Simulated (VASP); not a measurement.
# Mn: single point with LDA

Mn:

```xyz
1
Lattice="2.2877 0.0000 0.0000 0.0000 2.2877 0.0000 0.0000 0.0000 2.2877" Properties=species:S:1:pos:R:3 pbc="T T T"
Mn    0.0000    0.0000    0.0000
```

This cell differs from its parent crystal: volume scaled by 1.08.

| Property | Result |
| --- | --- |
| Program | VASP 6.6.1 |
| Task | single point |
| Functional | LDA |
| Potentials or basis | VASP PAW LDA potentials, release 64 (Mn_pv) |
| Cutoff | 520 eV |
| k mesh | 16 × 16 × 16 |
| Occupations | fermi-dirac, width 0.1 eV |
| Spin | no spin polarisation |

```yaml
Pressure: -16.0 GPa
```

Levels at points of the mesh, in eV from the Fermi level:
```
           k point  band 4  band 5  band 6  band 7  band 8  band 9
(0.00, 0.00, 0.00)   -7.89   -3.62   -3.62    1.64    1.64    1.64
(0.50, 0.00, 0.00)   -3.59   -2.91   -0.92   -0.17   -0.17    1.80
(0.50, 0.50, 0.00)   -4.87   -2.22    0.21    0.21    2.92    6.07
(0.50, 0.50, 0.50)   -3.37   -3.37   -3.37    3.02    3.02   12.14
```

It took 11 s on 1 thread of AMD EPYC 9R45 96-Core Processor (Zen 5) (shared host), peak memory 0.1 GiB.

Caveat: the run has no spin polarisation. Spin polarisation is off, so any magnetic state and its effect on volume and gap are missing.
